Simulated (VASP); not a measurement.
The system is Al3BiO3.

```
Al Bi O
1.0
     4.70868    0.00000    0.00000
     0.00000    4.70868    0.00000
     0.00000    0.00000    4.70868
Al Bi O
3 1 3
Direct
  0.50000 0.00000 0.00000
  0.00000 0.50000 0.00000
  0.00000 0.00000 0.50000
  0.00000 0.00000 0.00000
  0.00000 0.50000 0.50000
  0.50000 0.00000 0.50000
  0.50000 0.50000 0.00000
```

The cell was generated, and may not be a known phase.

```yaml
Program: VASP 6.6.1
Task: relaxation of cell and atoms
Functional: PBE
Potentials_or_basis: VASP PAW PBE potentials, release 64 (Al, Bi_d, O)
Cutoff: 600 eV
k_mesh: 3 × 3 × 3
Occupations: gaussian, width 0.15 eV
Spin: no spin polarisation
```

At the start: pressure 7.6 GPa; volume 14.91 Å³/atom.

Problem. How do energy, volume and symmetry change on relaxing?

Solution. Over 3 steps the energy falls by 24.5 meV/atom and the volume is 16.02 Å³/atom (+7.4 %); space group Pm-3m (No. 221, to 0.1 Å) before and after.

Step by step:
| step | energy change (eV) | largest force (eV/Å) | pressure (GPa) | volume (Å³) |
| --- | --- | --- | --- | --- |
| 1 | 0.0000 | 0.0000 | 7.57 | 104.40 |
| 2 | -0.1465 | 0.0000 | -2.38 | 115.41 |
| 3 | -0.1714 | 0.0000 | 0.02 | 112.14 |

Final structure:
```cif
data_structure
_symmetry_space_group_name_H-M 'P 1'
_symmetry_Int_Tables_number 1
_cell_length_a 4.8223
_cell_length_b 4.8223
_cell_length_c 4.8223
_cell_angle_alpha 90.000
_cell_angle_beta 90.000
_cell_angle_gamma 90.000
_cell_volume 112.14
loop_
_atom_site_label
_atom_site_type_symbol
_atom_site_fract_x
_atom_site_fract_y
_atom_site_fract_z
_atom_site_occupancy
Al1 Al 0.50000 0.00000 0.00000 1
Al2 Al 0.00000 0.50000 0.00000 1
Al3 Al 0.00000 0.00000 0.50000 1
Bi1 Bi 0.00000 0.00000 0.00000 1
O1 O 0.00000 0.50000 0.50000 1
O2 O 0.50000 0.00000 0.50000 1
O3 O 0.50000 0.50000 0.00000 1
```

Caveat: the k points lie up to 0.43 Å⁻¹ apart in the final cell.

Cost: the PBE cell relaxation behind this (7 atoms in its input) took 46 s of wall time on one MPI rank of Intel Xeon 8481C. Launch command: `mpirun -np 1 vasp_std > vasp.out`. The host was shared with other jobs.
